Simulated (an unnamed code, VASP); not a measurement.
**Two plane-wave programs on Te2As**

The input INCAR:

```
SYSTEM = Te2As
  PREC = Accurate
  ENCUT = 500
  EDIFF = 1E-7
  ISMEAR = 0
  SIGMA = 0.2
  LREAL = .FALSE.
  LASPH = .TRUE.
  NELM = 120
  ALGO = Normal
  ISIF = 3
  LWAVE = .FALSE.
  LCHARG = .FALSE.
  GGA = PE
  IBRION = 2
  NSW = 36
  EDIFFG = -0.08
  GGA_COMPAT = .FALSE.
  NELMIN = 4
```

The input KPOINTS:

```
regular mesh
0
G
  5 5 5
  0 0 0
```

Contents of POSCAR:

```
Te2As
1.0
    0.0000000000      3.3514550800      3.3514550800
    3.3514550800      0.0000000000      3.3514550800
    3.3514550800      3.3514550800      0.0000000000
Te As
2 1
Direct
    0.2500000000      0.2500000000      0.2500000000
    0.7500000000      0.7500000000      0.7500000000
    0.0000000000      0.0000000000      0.0000000000
```

Input for the unnamed code:

```yaml
crystal:
  lattice:
    - [0.0, 3.35145508, 3.35145508]
    - [3.35145508, 0.0, 3.35145508]
    - [3.35145508, 3.35145508, 0.0]
  atoms:
    - { symbol: Te, position: [0.25, 0.25, 0.25] }
    - { symbol: Te, position: [0.75, 0.75, 0.75] }
    - { symbol: As, position: [0.0, 0.0, 0.0] }
basis:
  ecutwfc: 420
kpoints:
  mp_grid: { grid: [5, 5, 5] }
hamiltonian:
  xc: pbe
scf:
  occupations: { method: gaussian, width: 0.2 }
  lower_state_search: "off"
output:
  forces: true
  stress: true
  eigenvalues: true
relax:
  adjacent_minimum: "off"
  f_tol: 0.08
  max_steps: 16
  cell: { stress_tol: 0.8 }
```

Change from the starting cell: species swapped into the TiH2 type (Fm-3m, No. 225).

Alike in both runs: task relaxation of cell and atoms; functional PBE; k mesh 5 × 5 × 5; occupations gaussian, width 0.2 eV; no spin polarisation.

|  | VASP | unnamed code |
| --- | --- | --- |
| version | VASP 6.6.1 | unnamed code |
| potentials or method | VASP PAW PBE potentials, release 64 (Te, As), cutoff 500 eV | scalar-relativistic, plane waves, PAW |
| valence electrons in the cell | 17 | 47 |

|  | VASP | unnamed code | unnamed code less VASP |
| --- | --- | --- | --- |
| gap on the k mesh at the Fermi level, each at its own relaxed structure (eV) | none | none | - |
| relaxed volume (Å³/atom) | 29.84 | 29.64 | -0.200 |
| relaxed length of the cell vector where the two differ most in proportion (Å) | 5.021 | 5.010 | -0.0113 |

A gap of «none» marks a metal or a gap that the smearing closes. VASP's potentials hold 17 valence electrons a cell and the unnamed code's 47, so a difference there can come from the potentials and not from the codes.

Neither program's run includes spin-orbit coupling. Noted on VASP's run: the volume moved by over 15 %.

Time and hardware:

|  | unnamed code | VASP |
| --- | --- | --- |
| wall time | 9.9 s | not given |
| run on | 1 thread | 1 core |
| processor | Intel Xeon at 2.7 GHz | Intel Xeon 8259CL |
| launch command | `dft run input.yaml --threads 1 --pin off --max-ram 2560MiB --backend cpu --events-out ev --progress --plain --runs-dir out` | `mpirun -np 1 vasp_std > vasp.out` |

Each time is that of a single run on a shared host, so it is rough. The unnamed code's time covers its whole relaxation, of 4 steps. The unnamed code was a development build.
